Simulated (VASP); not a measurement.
# Ti (P6_3/mmc) in VASP: single point with r2SCAN

Aim: the single point of Ti with r2SCAN.

Everything below comes from runs of VASP 6.6.1. Logs are shortened: lines on timing, memory, paths and dates and some standing lists are left out, and cuts for length are marked.

### 1 The cell of the first run

The structure is hexagonal, space group P6_3/mmc (No. 194). The conventional cell has a = 2.932 Å, b = 2.932 Å, c = 4.651 Å, α = 90.00°, β = 90.00°, γ = 120.00°. Ti (site symmetry -6m2) has 12 Ti at 2.88 to 2.93 Å within 3.8 Å.

### 2 Single point, r2SCAN

The input, POSCAR:

```
Ti
1.0
    2.9315130291      0.0000000000      0.0000000000
   -1.4657565146      2.5387647547      0.0000000000
    0.0000000000      0.0000000000      4.6506715184
Ti
2
Direct
    0.3333333333      0.6666666667      0.2500000000
    0.6666666667      0.3333333333      0.7500000000
```

The input, INCAR.step1:

```
SYSTEM = Ti
PREC     = Accurate       ! precision mode
ENCUT    = 520            ! plane-wave cutoff, eV
ISMEAR   = 1              ! smearing method
SIGMA    = 0.1            ! smearing width, eV
LREAL    = .FALSE.        ! projectors in reciprocal space
LASPH    = .TRUE.         ! aspherical terms in the spheres
NELM     = 60             ! most SCF steps
NBANDS   = 19             ! bands
GGA      = PE             ! functional
ALGO     = Normal         ! electronic algorithm
EDIFF    = 1E-4           ! SCF threshold, eV
LWAVE    = .TRUE.         ! write WAVECAR
LCHARG   = .FALSE.        ! write CHGCAR
```

The input, INCAR.step2:

```
SYSTEM = Ti
PREC     = Accurate       ! precision mode
ENCUT    = 520            ! plane-wave cutoff, eV
EDIFF    = 1E-6           ! SCF threshold, eV
ISMEAR   = 1              ! smearing method
SIGMA    = 0.1            ! smearing width, eV
LREAL    = .FALSE.        ! projectors in reciprocal space
LASPH    = .TRUE.         ! aspherical terms in the spheres
NELM     = 60             ! most SCF steps
ALGO     = Normal         ! electronic algorithm
ISIF     = 2              ! what is computed and relaxed
LWAVE    = .FALSE.        ! write WAVECAR
LCHARG   = .TRUE.         ! write CHGCAR
METAGGA  = R2SCAN         ! meta-GGA
LMIXTAU  = .TRUE.       
LELF     = .TRUE.         ! ELF
LVHAR    = .TRUE.       
NBANDS   = 19             ! bands
ISTART   = 1
```

The input, KPOINTS:

```
regular mesh
0
G
  17 17 9
  0 0 0
```

Potentials or basis: VASP PAW PBE potentials, release 64 (Ti_sv).

The run is started by

```bash
cat potpaw_PBE.64/Ti_sv/POTCAR > POTCAR
cp INCAR.step1 INCAR
mpirun -np 1 vasp_std > vasp.out
cp INCAR.step2 INCAR
mpirun -np 1 vasp_std > vasp.out
```

OUTCAR:

```text
SYSTEM = Ti
   PREC = Accurate
   ENCUT = 520
   EDIFF = 1E-6
   ISMEAR = 1
   LREAL = .FALSE.
   LASPH = .TRUE.
   NELM = 60
   ISIF = 2
   METAGGA = R2SCAN
   ISTART = 1

 ion  position               nearest neighbor table
   1  0.333  0.667  0.250-   2 2.88   2 2.88   2 2.88   2 2.88   2 2.88   2 2.88
   2  0.667  0.333  0.750-   1 2.88   1 2.88   1 2.88   1 2.88   1 2.88   1 2.88

  LATTYP: Found a hexagonal cell.
 ALAT       =     2.9315130291
 C/A-ratio  =     1.5864406783

  Lattice vectors:

 A1 = (   2.9315130291,   0.0000000000,   0.0000000000)
 A2 = (  -1.4657565146,   2.5387647547,   0.0000000000)
 A3 = (   0.0000000000,   0.0000000000,   4.6506715184)

Analysis of symmetry for initial positions (statically):
=====================================================================
 Subroutine PRICEL returns:
 Original cell was already a primitive cell.

 Routine SETGRP: Setting up the symmetry group for a
 hexagonal supercell.

 Subroutine GETGRP returns: Found 24 space group operations
 (whereof 12 operations were pure point group operations)
 out of a pool of 24 trial point group operations.

The static configuration has the point symmetry D_3d.
 The point group associated with its full space group is D_6h.

Analysis of symmetry for dynamics (positions and initial velocities):
=====================================================================
 Subroutine PRICEL returns:
 Original cell was already a primitive cell.

 Routine SETGRP: Setting up the symmetry group for a
 hexagonal supercell.

 Subroutine GETGRP returns: Found 24 space group operations
 (whereof 12 operations were pure point group operations)
 out of a pool of 24 trial point group operations.

The dynamic configuration has the point symmetry D_3d.
 The point group associated with its full space group is D_6h.

 Subroutine INISYM returns: Found 24 space group operations
 (whereof 12 operations are pure point group operations),
 and found     1 'primitive' translations

----------------------------------------------------------------------------------------

                                     Primitive cell

  volume of cell :      34.6123

  direct lattice vectors                    reciprocal lattice vectors
     2.931513029  0.000000000  0.000000000     0.341120776  0.196946172  0.000000000
    -1.465756515  2.538764755  0.000000000     0.000000000  0.393892344  0.000000000
     0.000000000  0.000000000  4.650671518     0.000000000  0.000000000  0.215022711

  length of vectors
     2.931513029  2.931513029  4.650671518     0.393892344  0.393892344  0.215022711

  position of ions in fractional coordinates (direct lattice)
     0.333333333  0.666666667  0.250000000
     0.666666667  0.333333333  0.750000000

  ion indices of the primitive-cell ions
   primitive index   ion index
                 1           1
                 2           2

----------------------------------------------------------------------------------------

 KPOINTS: regular mesh

Automatic generation of k-mesh.
 Grid dimensions read from file:
 generate k-points for:   17   17    9

 Generating k-lattice:

  Cartesian coordinates                     Fractional coordinates (reciprocal lattice)
     0.020065928  0.011585069  0.000000000     0.058823529 -0.000000000  0.000000000
     0.000000000  0.023170138  0.000000000     0.000000000  0.058823529  0.000000000
     0.000000000  0.000000000  0.023891412     0.000000000  0.000000000  0.111111111

  Length of vectors
     0.023170138  0.023170138  0.023891412

  Shift w.r.t. Gamma in fractional coordinates (k-lattice)
     0.000000000  0.000000000  0.000000000

 Subroutine IBZKPT returns following result:
 ===========================================

 Found    165 irreducible k-points:

 Following reciprocal coordinates:
            Coordinates               Weight
  0.000000  0.000000  0.000000      1.000000
  0.058824  0.000000  0.000000      6.000000
  0.117647  0.000000  0.000000      6.000000
  0.176471  0.000000  0.000000      6.000000
  0.235294  0.000000  0.000000      6.000000
  0.294118 -0.000000  0.000000      6.000000
[... 16 lines left out ...]
  0.411765  0.117647  0.000000     12.000000
  0.176471  0.176471  0.000000      6.000000
 [... further k-points ...]
   k-points           NKPTS =    165   k-points in BZ     NKDIM =    165   number of bands    NBANDS=     19
   number of dos      NEDOS =    301   number of ions     NIONS =      2
   total plane-waves  NPLWV =  20736
   dimension x,y,z NGX =    24 NGY =   24 NGZ =   36
   dimension x,y,z NGXF=    48 NGYF=   48 NGZF=   72
   ions per type =               2
   NGX,Y,Z   is equivalent  to a cutoff of  13.61, 13.61, 12.87 a.u.
   NGXF,Y,Z  is equivalent  to a cutoff of  27.22, 27.22, 25.74 a.u.
 SYSTEM =  Ti
   PREC   = accura    normal or accurate (medium, high low for compatibility)
   ISTART =      1    job   : 0-new  1-cont  2-samecut
   ICHARG =      0    charge: 1-file 2-atom 10-const
   ISPIN  =      1    spin polarized calculation?
   LNONCOLLINEAR =      F non collinear calculations
   LSORBIT =      F    spin-orbit coupling
   LASPH  =      T    aspherical Exc in radial PAW
   ENCUT  =  520.0 eV  38.22 Ry    6.18 a.u.   5.45  5.45  8.65*2*pi/ulx,y,z
   NELM   =     60;   NELMIN=  2; NELMDL=  0     # of ELM steps
   EDIFF  = 0.1E-05   stopping-criterion for ELM
   LREAL  =      F    real-space projection
   EDIFFG = 0.1E-04   stopping-criterion for IOM
   NSW    =      0    number of steps for IOM
   IBRION =     -1    ionic relax: 0-MD 1-quasi-New 2-CG
   NFREE  =      0    steps in history (QN), initial steepest desc. (CG)
   ISIF   =      2    stress and relaxation
   ISYM   =      2    0-nonsym 1-usesym 2-fastsym
   POTIM  = 0.5000    time-step for ionic-motion
   TEBEG  =    0.0;   TEEND  =   0.0 temperature during run
   PSTRESS=    0.0 pullay stress
   NELECT =      24.0000    total number of electrons
   NUPDOWN=      -1.0000    fix difference up-down
   EMIN   =  10.00;   EMAX   =-10.00  energy-range for DOS
   EFERMI =   0.00;   METHOD = LEGACY
   ISMEAR =     1;   SIGMA  =   0.10  broadening in eV -4-tet -1-fermi 0-gaus
   EFERMI_NEDOS =   21; number of points for ismear=-14 and -15
   IALGO  =     38    algorithm
   IMIX   =      4    mixing-type and parameters
     AMIX     =   0.40;   BMIX     =  1.00
     AMIX_MAG =   1.60;   BMIX_MAG =  1.00
  volume/ion in A,a.u.               =      17.31       116.79
  Fermi-wavevector in a.u.,A,eV,Ry     =   1.449001  2.738214 28.566833  2.099603
  Thomas-Fermi vector in A             =   2.566777
   LORBIT       =      0    0 simple, 1 ext, 2 COOP (PROOUT), +10 PAW based schemes
   METAGGA = R2SCAN    functional components
   LHFCALC =     F    Hartree Fock is set to
   AEXX    =    0.0000 exact exchange contribution
   IVDW    =     0    specifies the selected vdW correction
   LEPSILON=     F    determine dielectric tensor
   LRPA    =     F    only Hartree local field effects (RPA)
 non-spin polarized calculation
 Methfessel and Paxton  Order N= 1 SIGMA  =   0.10
  energy-cutoff  :      520.00
  volume of cell :       34.61
 maximum number of plane-waves:       965
 NGX is ok and might be reduce to    24

 number of electron      24.0000000 magnetization

 Free energy of the ion-electron system (eV)
  ---------------------------------------------------
  ext. energy  EPLUGINS =         0.00000000
  ---------------------------------------------------
  free energy    TOTEN  =       -25.90187655 eV

  energy without entropy =      -25.90287231  energy(sigma->0) =      -25.90220847

 E-fermi :   8.4407     XC(G=0): -12.4149

 val. band max:        8.4345411308   @ k =   0.2941   0.2941   0.3333
 cond. band min:       8.4434564737   @ k =   0.1176   0.0000   0.4444
 fundamental gap:      0.0089153429
 Fermi energy:         8.4406547371

 k-point     1 :       0.0000    0.0000    0.0000
  band No.  band energies     occupation
      1     -50.7980      2.00000
      2     -50.6532      2.00000
      3     -26.3616      2.00000
      4     -25.6867      2.00000
      5     -25.6866      2.00000
      6     -25.6188      2.00000
[... 11 lines left out ...]
     18      10.2767     -0.00000
     19      11.8331      0.00000

 k-point     2 :       0.0588    0.0000    0.0000
  band No.  band energies     occupation
      1     -50.7943      2.00000
      2     -50.6518      2.00000
      3     -26.3535      2.00000
      4     -25.7033      2.00000
      5     -25.6922      2.00000
      6     -25.6221      2.00000
[... 11 lines left out ...]
     18      10.2175     -0.00000
     19      11.8650      0.00000

 k-point     3 :       0.1176    0.0000    0.0000
  band No.  band energies     occupation
      1     -50.7837      2.00000
      2     -50.6476      2.00000
      3     -26.3298      2.00000
      4     -25.7512      2.00000
      5     -25.7079      2.00000
      6     -25.6504      2.00000
[... 11 lines left out ...]
     18      10.0854     -0.00000
     19      11.9429      0.00000

 k-point     4 :       0.1765    0.0000    0.0000
  band No.  band energies     occupation
      1     -50.7673      2.00000
      2     -50.6416      2.00000
      3     -26.2922      2.00000
      4     -25.8243      2.00000
      5     -25.7308      2.00000
      6     -25.7234      2.00000
[... 11 lines left out ...]
     18      10.3797     -0.00000
     19      12.0346      0.00000

 k-point     5 :       0.2353    0.0000    0.0000
  band No.  band energies     occupation
      1     -50.7468      2.00000
      2     -50.6351      2.00000
      3     -26.2436      2.00000
      4     -25.9132      2.00000
      5     -25.8091      2.00000
      6     -25.7577      2.00000
[... 11 lines left out ...]
     18      10.7555      0.00000
     19      12.1176      0.00000
[... 334 lines left out ...]
      2     -50.6250      2.00000
      3     -26.1124      2.00000
      4     -26.0774      2.00000
      5     -25.9833      2.00000
      6     -25.8257      2.00000
[... 11 lines left out ...]
     18      12.0838      0.00000
     19      12.1439      0.00000

 k-point    22 :       0.3529    0.1176    0.0000
  band No.  band energies     occupation
      1     -50.6791      2.00000
      2     -50.6247      2.00000
      3     -26.1355      2.00000
      4     -26.0600      2.00000
      5     -26.0202      2.00000
      6     -25.8549      2.00000
[... 11 lines left out ...]
     18      12.1606      0.00000
     19      12.6062      0.00000

 k-point    23 :       0.4118    0.1176    0.0000
  band No.  band energies     occupation
      1     -50.6683      2.00000
      2     -50.6259      2.00000
      3     -26.1665      2.00000
      4     -26.0399      2.00000
      5     -26.0247      2.00000
      6     -25.8705      2.00000
[... 11 lines left out ...]
     18      12.1683      0.00000
     19      13.0925      0.00000

 k-point    24 :       0.1765    0.1765    0.0000
  band No.  band energies     occupation
      1     -50.7193      2.00000
      2     -50.6283      2.00000
      3     -26.1744      2.00000
      4     -25.9592      2.00000
      5     -25.9562      2.00000
      6     -25.7757      2.00000
[... 11 lines left out ...]
     18      11.5681      0.00000
     19      12.0832      0.00000

 [... further k-points ...]
[... 5 lines left out ...]
  --------------------------------------------------------------------------------------
  -------------------------------------------------------------------------------------
  Total        0.1096544      0.1096544      0.0152911     -0.0000000     -0.0000000     -0.0000000
  in kB        5.0758253      5.0758253      0.7078141     -0.0000000     -0.0000000     -0.0000000
  external PRESSURE =       3.6198215 kB  Pullay stress =       0.0000000 kB

 VOLUME and BASIS-vectors are now :
 -----------------------------------------------------------------------------
  energy-cutoff  :      520.00
  volume of cell :       34.61
      direct lattice vectors                 reciprocal lattice vectors
     2.931513029  0.000000000  0.000000000     0.341120776  0.196946172  0.000000000
    -1.465756515  2.538764755  0.000000000     0.000000000  0.393892344  0.000000000
     0.000000000  0.000000000  4.650671518     0.000000000  0.000000000  0.215022711

 POSITION                                       TOTAL-FORCE (eV/Angst)
 -----------------------------------------------------------------------------------
     -0.00000      1.69251      1.16267         0.000000     -0.000000      0.000000
      1.46576      0.84625      3.48800        -0.000000      0.000000      0.000000
 -----------------------------------------------------------------------------------
    total drift:                                0.000000     -0.000000      0.000000

  FREE ENERGIE OF THE ION-ELECTRON SYSTEM (eV)
  ---------------------------------------------------
  free  energy   TOTEN  =       -25.9018765526 eV

  energy  without entropy=      -25.9028723131  energy(sigma->0) =      -25.90220847
```

Run time: 3.6 min. Hardware: 1 thread of Intel Xeon Platinum 8488C (Sapphire Rapids), shared host; peak memory 0.22 GiB.

Results:

```
Free energy            : -25.9019 eV
Pressure               : 0.4 GPa
Band gap on the k mesh : zero (bands 12 and 13 overlap by 1.29 eV)
```

Levels at points of the mesh, in eV from the Fermi level:
| k point | band 10 | band 11 | band 12 | band 13 | band 14 | band 15 |
| --- | --- | --- | --- | --- | --- | --- |
| (0.00, 0.00, 0.00) | -2.88 | 0.55 | 0.86 | 0.86 | 0.96 | 1.39 |

Caveat: the PAW data sets were made with another functional, which shifts forces and pressure a little.
